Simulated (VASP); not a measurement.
# TeW (P6_3/mmc) in VASP: relaxation of cell and atoms with PBE

Aim: the relaxation of cell and atoms of TeW with PBE.

Everything below comes from runs of VASP 6.6.1. Logs are shortened: lines on timing, memory, paths and dates and some standing lists are left out, and cuts for length are marked.

## Step 1: The cell of the first run

The structure is hexagonal, space group P6_3/mmc (No. 194). Conventional cell: a = 4.150 Å, b = 4.150 Å, c = 6.000 Å, α = 90.00°, β = 90.00°, γ = 120.00°. Te (site symmetry -6m2) has 6 W at 2.83 Å and 6 Te at 3.84 Å within 3.9 Å. Within 3.7 Å of W (site symmetry -3m) lie 6 Te at 2.83 Å and 2 W at 3.00 Å.

## Step 2: Relaxation of cell and atoms, PBE

The input, INCAR:

```
PREC = Accurate
ENCUT = 500
EDIFF = 1E-7
ISMEAR = 0
SIGMA = 0.2
LREAL = F
LASPH = T
NELM = 120
ALGO = Normal
ISIF = 3
LWAVE = F
LCHARG = F
GGA = PE
IBRION = 2
NSW = 36
EDIFFG = -0.08
GGA_COMPAT = F
NELMIN = 4
```

The input, KPOINTS:

```
Automatic mesh
0
Gamma
  5 5 3
```

The input, POSCAR:

```
TeW
1.0
    4.1500000000      0.0000000000      0.0000000000
   -2.0750000000      3.5940054300      0.0000000000
    0.0000000000      0.0000000000      6.0000000000
Te W
2 2
Direct
    0.6666666700      0.3333333300      0.7500000000
    0.3333333300      0.6666666700      0.2500000000
    0.0000000000      0.0000000000      0.5000000000
    0.0000000000      0.0000000000      0.0000000000
```

Potentials or basis: VASP PAW PBE potentials, release 64 (Te, W_sv).

The run is started by

```bash
cat potpaw_PBE.64/Te/POTCAR potpaw_PBE.64/W_sv/POTCAR > POTCAR
mpirun -np 1 vasp_std > vasp.out
```

OUTCAR:

```text
PREC = Accurate
   ENCUT = 500
   EDIFF = 1E-7
   ISMEAR = 0
   LREAL = F
   LASPH = T
   NELM = 120
   ISIF = 3
   GGA = PE
   IBRION = 2
   NSW = 36
   EDIFFG = -0.08
   NELMIN = 4

 ion  position               nearest neighbor table
   1  0.667  0.333  0.750-   3 2.83   4 2.83   3 2.83   4 2.83   3 2.83   4 2.83
   2  0.333  0.667  0.250-   3 2.83   4 2.83   3 2.83   4 2.83   3 2.83   4 2.83
   3  0.000  0.000  0.500-   1 2.83   2 2.83   1 2.83   2 2.83   1 2.83   2 2.83   4 3.00   4 3.00

   4  0.000  0.000  0.000-   1 2.83   2 2.83   1 2.83   2 2.83   1 2.83   2 2.83   3 3.00   3 3.00

  LATTYP: Found a hexagonal cell.
 ALAT       =     4.1500000000
 C/A-ratio  =     1.4457831325

  Lattice vectors:

 A1 = (   4.1500000000,   0.0000000000,   0.0000000000)
 A2 = (  -2.0750000000,   3.5940054300,   0.0000000000)
 A3 = (   0.0000000000,   0.0000000000,   6.0000000000)

Analysis of symmetry for initial positions (statically):
=====================================================================
 Subroutine PRICEL returns:
 Original cell was already a primitive cell.

 Routine SETGRP: Setting up the symmetry group for a
 hexagonal supercell.

 Subroutine GETGRP returns: Found 24 space group operations
 (whereof 12 operations were pure point group operations)
 out of a pool of 24 trial point group operations.

The static configuration has the point symmetry D_3d.
 The point group associated with its full space group is D_6h.

Analysis of symmetry for dynamics (positions and initial velocities):
=====================================================================
 Subroutine PRICEL returns:
 Original cell was already a primitive cell.

 Routine SETGRP: Setting up the symmetry group for a
 hexagonal supercell.

 Subroutine GETGRP returns: Found 24 space group operations
 (whereof 12 operations were pure point group operations)
 out of a pool of 24 trial point group operations.

The dynamic configuration has the point symmetry D_3d.
 The point group associated with its full space group is D_6h.

 Subroutine INISYM returns: Found 24 space group operations
 (whereof 12 operations are pure point group operations),
 and found     1 'primitive' translations

----------------------------------------------------------------------------------------

                                     Primitive cell

  volume of cell :      89.4907

  direct lattice vectors                    reciprocal lattice vectors
     4.150000000  0.000000000  0.000000000     0.240963855  0.139120547  0.000000000
    -2.075000000  3.594005430  0.000000000     0.000000000  0.278241093  0.000000000
     0.000000000  0.000000000  6.000000000     0.000000000  0.000000000  0.166666667

  length of vectors
     4.150000000  4.150000004  6.000000000     0.278241094  0.278241093  0.166666667

  position of ions in fractional coordinates (direct lattice)
     0.666666670  0.333333330  0.750000000
     0.333333330  0.666666670  0.250000000
     0.000000000  0.000000000  0.500000000
     0.000000000  0.000000000  0.000000000

  ion indices of the primitive-cell ions
   primitive index   ion index
                 1           1
                 2           2
                 3           3
                 4           4

----------------------------------------------------------------------------------------

 KPOINTS: Automatic mesh

Automatic generation of k-mesh.
 Grid dimensions read from file:
 generate k-points for:    5    5    3

 Generating k-lattice:

  Cartesian coordinates                     Fractional coordinates (reciprocal lattice)
     0.048192771  0.027824109  0.000000000     0.200000000 -0.000000000  0.000000000
     0.000000000  0.055648219  0.000000000     0.000000000  0.200000000  0.000000000
     0.000000000  0.000000000  0.055555556     0.000000000  0.000000000  0.333333333

  Length of vectors
     0.055648219  0.055648219  0.055555556

  Shift w.r.t. Gamma in fractional coordinates (k-lattice)
     0.000000000  0.000000000  0.000000000

 Subroutine IBZKPT returns following result:
 ===========================================

 Found     10 irreducible k-points:

 Following reciprocal coordinates:
            Coordinates               Weight
  0.000000  0.000000  0.000000      1.000000
  0.200000 -0.000000  0.000000      6.000000
  0.400000 -0.000000  0.000000      6.000000
  0.200000  0.200000  0.000000      6.000000
  0.400000  0.200000  0.000000      6.000000
  0.000000  0.000000  0.333333      2.000000
  0.200000 -0.000000  0.333333     12.000000
  0.400000 -0.000000  0.333333     12.000000
  0.200000  0.200000  0.333333     12.000000
  0.400000  0.200000  0.333333     12.000000
   k-points           NKPTS =     10   k-points in BZ     NKDIM =     10   number of bands    NBANDS=     24
   number of dos      NEDOS =    301   number of ions     NIONS =      4
   total plane-waves  NPLWV =  43200
   dimension x,y,z NGX =    30 NGY =   30 NGZ =   48
   dimension x,y,z NGXF=    60 NGYF=   60 NGZF=   96
   ions per type =               2   2
   NGX,Y,Z   is equivalent  to a cutoff of  12.02, 12.02, 13.30 a.u.
   NGXF,Y,Z  is equivalent  to a cutoff of  24.04, 24.04, 26.60 a.u.
 SYSTEM =  unknown system
   PREC   = accura    normal or accurate (medium, high low for compatibility)
   ISTART =      0    job   : 0-new  1-cont  2-samecut
   ICHARG =      2    charge: 1-file 2-atom 10-const
   ISPIN  =      1    spin polarized calculation?
   LNONCOLLINEAR =      F non collinear calculations
   LSORBIT =      F    spin-orbit coupling
   LASPH  =      T    aspherical Exc in radial PAW
   ENCUT  =  500.0 eV  36.75 Ry    6.06 a.u.   7.57  7.57 10.94*2*pi/ulx,y,z
   NELM   =    120;   NELMIN=  4; NELMDL= -5     # of ELM steps
   EDIFF  = 0.1E-06   stopping-criterion for ELM
   LREAL  =      F    real-space projection
   EDIFFG = -.8E-01   stopping-criterion for IOM
   NSW    =     36    number of steps for IOM
   IBRION =      2    ionic relax: 0-MD 1-quasi-New 2-CG
   NFREE  =      1    steps in history (QN), initial steepest desc. (CG)
   ISIF   =      3    stress and relaxation
   ISYM   =      2    0-nonsym 1-usesym 2-fastsym
   POTIM  = 0.5000    time-step for ionic-motion
   TEBEG  =    0.0;   TEEND  =   0.0 temperature during run
   PSTRESS=    0.0 pullay stress
   NELECT =      40.0000    total number of electrons
   NUPDOWN=      -1.0000    fix difference up-down
   EMIN   =  10.00;   EMAX   =-10.00  energy-range for DOS
   EFERMI =   0.00;   METHOD = LEGACY
   ISMEAR =     0;   SIGMA  =   0.20  broadening in eV -4-tet -1-fermi 0-gaus
   EFERMI_NEDOS =   21; number of points for ismear=-14 and -15
   IALGO  =     38    algorithm
   IMIX   =      4    mixing-type and parameters
     AMIX     =   0.40;   BMIX     =  1.00
     AMIX_MAG =   1.60;   BMIX_MAG =  1.00
  volume/ion in A,a.u.               =      22.37       150.98
  Fermi-wavevector in a.u.,A,eV,Ry     =   1.251705  2.365380 21.317152  1.566766
  Thomas-Fermi vector in A             =   2.385640
   LORBIT       =      0    0 simple, 1 ext, 2 COOP (PROOUT), +10 PAW based schemes
   GGA     = PE    functional components
   LHFCALC =     F    Hartree Fock is set to
   AEXX    =    0.0000 exact exchange contribution
   IVDW    =     0    specifies the selected vdW correction
   LEPSILON=     F    determine dielectric tensor
   LRPA    =     F    only Hartree local field effects (RPA)
 conjugate gradient relaxation of ions
 non-spin polarized calculation
 Gauss-broadening in eV      SIGMA  =   0.20
  energy-cutoff  :      500.00
  volume of cell :       89.49
 maximum number of plane-waves:      2295
 NGX is ok and might be reduce to    30

--------------------------------------- Ionic step        1  -------------------------------------------

 number of electron      39.9999995 magnetization

 Free energy of the ion-electron system (eV)
  ---------------------------------------------------
  ext. energy  EPLUGINS =         0.00000000
  ---------------------------------------------------
  free energy    TOTEN  =       -28.55036599 eV

  energy without entropy =      -28.42810544  energy(sigma->0) =      -28.48923571

------------------------ aborting loop because EDIFF is reached ----------------------------------------

  FORCE on cell =-STRESS in cart. coord.  units (eV):
  Direction    XX          YY          ZZ          XY          YZ          ZX
  --------------------------------------------------------------------------------------
  -------------------------------------------------------------------------------------
  Total        0.4194039      0.4194040     -9.4108378      0.0000000     -0.0000000      0.0000000
  in kB        7.5087047      7.5087047   -168.4848265      0.0000000     -0.0000000      0.0000000
  external PRESSURE =     -51.1558057 kB  Pullay stress =       0.0000000 kB

 VOLUME and BASIS-vectors are now :
 -----------------------------------------------------------------------------
  energy-cutoff  :      500.00
  volume of cell :       89.49
      direct lattice vectors                 reciprocal lattice vectors
     4.150000000  0.000000000  0.000000000     0.240963855  0.139120547  0.000000000
    -2.075000000  3.594005430  0.000000000     0.000000000  0.278241093  0.000000000
     0.000000000  0.000000000  6.000000000     0.000000000  0.000000000  0.166666667
[... 115 lines left out ...]
 POSITION                                       TOTAL-FORCE (eV/Angst)
 -----------------------------------------------------------------------------------
      2.14484      1.23832      3.84955        -0.000000      0.000000      0.000000
     -0.00000      2.47665      1.28318         0.000000     -0.000000     -0.000000
      0.00000     -0.00000      2.56637         0.000000      0.000000      0.000000
     -2.14484      3.71497      5.13273         0.000000     -0.000000      0.000000
 -----------------------------------------------------------------------------------
    total drift:                               -0.000005      0.000003      0.000000

  FREE ENERGIE OF THE ION-ELECTRON SYSTEM (eV)
  ---------------------------------------------------
  free  energy   TOTEN  =       -29.4470919414 eV

  energy  without entropy=      -29.3783394980  energy(sigma->0) =      -29.41271572

--------------------------------------- Ionic step        5  -------------------------------------------

 number of electron      39.9999993 magnetization

 E-fermi :  10.8526     XC(G=0): -11.6586

 val. band max:       10.8401747845   @ k =   0.4000  -0.0000   0.0000
 cond. band min:      10.8998660521   @ k =   0.4000  -0.0000   0.3333
 fundamental gap:      0.0596912676
 Fermi energy:        10.8526441005

 k-point     1 :       0.0000    0.0000    0.0000
  band No.  band energies     occupation
      1     -63.3761      2.00000
      2     -63.2107      2.00000
      3     -28.6845      2.00000
      4     -27.6592      2.00000
      5     -27.6592      2.00000
      6     -27.4269      2.00000
[... 16 lines left out ...]
     23      13.8139      0.00000
     24      13.8139      0.00000
[... 301 lines left out ...]
 POSITION                                       TOTAL-FORCE (eV/Angst)
 -----------------------------------------------------------------------------------
      2.21029      1.27611      3.85677         0.000000      0.000000      0.000000
     -0.00000      2.55222      1.28559        -0.000000     -0.000000     -0.000000
     -2.21029      3.82834      2.57118        -0.000000      0.000000      0.000000
     -2.21029      3.82834     -0.00000         0.000000     -0.000000      0.000000
 -----------------------------------------------------------------------------------
    total drift:                               -0.000005      0.000003      0.000000

  FREE ENERGIE OF THE ION-ELECTRON SYSTEM (eV)
  ---------------------------------------------------
  free  energy   TOTEN  =       -29.6279658566 eV

  energy  without entropy=      -29.5433359982  energy(sigma->0) =      -29.58565093

--------------------------------------- Ionic step        7  -------------------------------------------

 number of electron      39.9999999 magnetization

 Free energy of the ion-electron system (eV)
  ---------------------------------------------------
  ext. energy  EPLUGINS =         0.00000000
  ---------------------------------------------------
  free energy    TOTEN  =       -29.62931686 eV

  energy without entropy =      -29.54409363  energy(sigma->0) =      -29.58670525

 E-fermi :   9.8925     XC(G=0): -11.3400

 val. band max:        9.8551070746   @ k =   0.2000   0.2000   0.0000
 cond. band min:       9.9249628175   @ k =   0.4000   0.2000   0.3333
 fundamental gap:      0.0698557429
 Fermi energy:         9.8925443892

 k-point     1 :       0.0000    0.0000    0.0000
  band No.  band energies     occupation
      1     -64.3785      2.00000
      2     -64.2531      2.00000
      3     -29.4575      2.00000
      4     -28.6246      2.00000
      5     -28.6246      2.00000
      6     -28.4410      2.00000
[... 16 lines left out ...]
     23      12.6142      0.00000
     24      12.6142      0.00000
[... 263 lines left out ...]
 POSITION                                       TOTAL-FORCE (eV/Angst)
 -----------------------------------------------------------------------------------
      2.21468      1.27865      3.86541        -0.000000      0.000000      0.000000
     -0.00000      2.55729      1.28847         0.000000     -0.000000     -0.000000
      0.00000     -0.00000      2.57694        -0.000000      0.000000      0.000000
      0.00000      0.00000     -0.00000        -0.000000      0.000000      0.000000
 -----------------------------------------------------------------------------------
    total drift:                               -0.000005      0.000003      0.000000

  FREE ENERGIE OF THE ION-ELECTRON SYSTEM (eV)
  ---------------------------------------------------
  free  energy   TOTEN  =       -29.6293168577 eV

  energy  without entropy=      -29.5440936341  energy(sigma->0) =      -29.58670525

 reached required accuracy - stopping structural energy minimisation
```

Run time: 2.4 min. Hardware: 1 thread of Intel Xeon 8481C, shared host; peak memory 0.21 GiB.

What came out:

* Free energy: -29.6293 eV
* Relaxed volume: 21.89 Å³/atom
* Relaxed cell: a = 4.429 Å, b = 4.429 Å, c = 5.154 Å, α = 90.00°, β = 90.00°, γ = 120.00°
* Space group after relaxing (to 0.1 Å): P6_3/mmc (No. 194)
* Energy gained by relaxing: 269.7 meV/atom
* Ionic steps: 7
* Pressure after relaxing: 0.0 GPa
* Band gap on the k mesh: zero (bands 20 and 21 overlap by 0.62 eV)

Step by step:
| step | energy change (eV) | largest force (eV/Å) | pressure (GPa) | volume (Å³) |
| --- | --- | --- | --- | --- |
| 1 | 0.0000 | 0.0000 | -5.12 | 89.49 |
| 2 | -0.6033 | 0.0000 | 12.75 | 80.14 |
| 3 | -0.6088 | 0.0000 | 11.06 | 80.77 |
| 4 | -0.8967 | 0.0000 | 10.18 | 81.80 |
| 5 | -0.9133 | 0.0000 | 10.35 | 82.14 |
| 6 | -1.0776 | 0.0000 | 0.85 | 87.03 |
| 7 | -1.0790 | 0.0000 | -0.03 | 87.57 |

Final structure:
```cif
data_structure
_symmetry_space_group_name_H-M 'P 1'
_symmetry_Int_Tables_number 1
_cell_length_a 4.4294
_cell_length_b 4.4294
_cell_length_c 5.1539
_cell_angle_alpha 90.000
_cell_angle_beta 90.000
_cell_angle_gamma 120.000
_cell_volume 87.57
loop_
_atom_site_label
_atom_site_type_symbol
_atom_site_fract_x
_atom_site_fract_y
_atom_site_fract_z
_atom_site_occupancy
Te1 Te 0.66667 0.33333 0.75000 1
Te2 Te 0.33333 0.66667 0.25000 1
W1 W 0.00000 0.00000 0.50000 1
W2 W 0.00000 0.00000 0.00000 1
```

Caveat: spin-orbit coupling is left out, which moves the levels of the heavy elements.

The gap in the log of VASP goes by the Fermi energy; the results here count the filled bands.